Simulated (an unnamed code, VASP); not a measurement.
# Sn2Ge3 in VASP and in the unnamed code

INCAR

```
SYSTEM = Sn2Ge3
ALGO = Normal
EDIFF = 1E-7
EDIFFG = -0.04
ENCUT = 600
GGA = PE
IBRION = 2
ISIF = 3
ISMEAR = 0
LASPH = .TRUE.
LCHARG = .FALSE.
LREAL = .FALSE.
LWAVE = .FALSE.
NELM = 60
NSW = 90
PREC = Accurate
SIGMA = 0.1
```

KPOINTS

```
k-points
0
G
  4 4 4
  0 0 0
```

Contents of POSCAR:

```
Sn2Ge3
1.0
    4.5886554900      0.0000000000      0.0000000000
    0.0000000000      4.5886554900      0.0000000000
    0.0000000000      0.0000000000      6.1565575000
Sn Ge
2 3
Direct
    0.0000000000      0.5000000000      0.5000000000
    0.5000000000      0.0000000000      0.5000000000
    0.5000000000      0.5000000000      0.7552516700
    0.5000000000      0.5000000000      0.2447483300
    0.0000000000      0.0000000000      0.0000000000
```

Input for the unnamed code:

```yaml
crystal:
  lattice:
    - [4.58865549, 0.0, 0.0]
    - [0.0, 4.58865549, 0.0]
    - [0.0, 0.0, 6.1565575]
  atoms:
    - { symbol: Sn, position: [0.0, 0.5, 0.5] }
    - { symbol: Sn, position: [0.5, 0.0, 0.5] }
    - { symbol: Ge, position: [0.5, 0.5, 0.75525167] }
    - { symbol: Ge, position: [0.5, 0.5, 0.24474833] }
    - { symbol: Ge, position: [0.0, 0.0, 0.0] }
basis:
  ecutwfc: 420
kpoints:
  mp_grid: { grid: [4, 4, 4] }
hamiltonian:
  xc: pbe
scf:
  occupations: { method: gaussian, width: 0.1 }
  lower_state_search: "off"
output:
  forces: true
  stress: true
  eigenvalues: true
relax:
  adjacent_minimum: "off"
  f_tol: 0.04
  max_steps: 70
  cell: { stress_tol: 0.4 }
```

Alike in both runs: task relaxation of cell and atoms; functional PBE; k mesh 4 × 4 × 4; occupations gaussian, width 0.1 eV; no spin polarisation.

|  | VASP | unnamed code |
| --- | --- | --- |
| version | VASP 6.6.1 | unnamed code |
| potentials or method | VASP PAW PBE potentials, release 64 (Sn_d, Ge_d) | scalar-relativistic, plane waves, PAW |
| plane-wave cutoff (eV) | 600 | 420 |
| valence electrons in the cell | 70 | 70 |

|  | VASP | unnamed code | unnamed code less VASP |
| --- | --- | --- | --- |
| gap on the k mesh at the Fermi level, each at its own relaxed structure (eV) | none | none | - |
| relaxed volume (Å³/atom) | 25.03 | 25.10 | +0.070 |
| relaxed length of the cell vector where the two differ most in proportion (Å) | 4.311 | 4.320 | +0.0090 |

A gap of «none» marks a metal or a gap that the smearing closes.

Cost of the runs:

- unnamed code: 71 s of wall time on 1 thread of an Arm Neoverse V1, started by `dft run input.yaml --threads 1 --pin off --max-ram 2560MiB --backend cpu --events-out ev --progress --plain --runs-dir out`.

Each run was timed once on a host shared with other jobs, which can slow it. The unnamed code's time covers its whole relaxation, of 9 steps. The unnamed code was a development build.
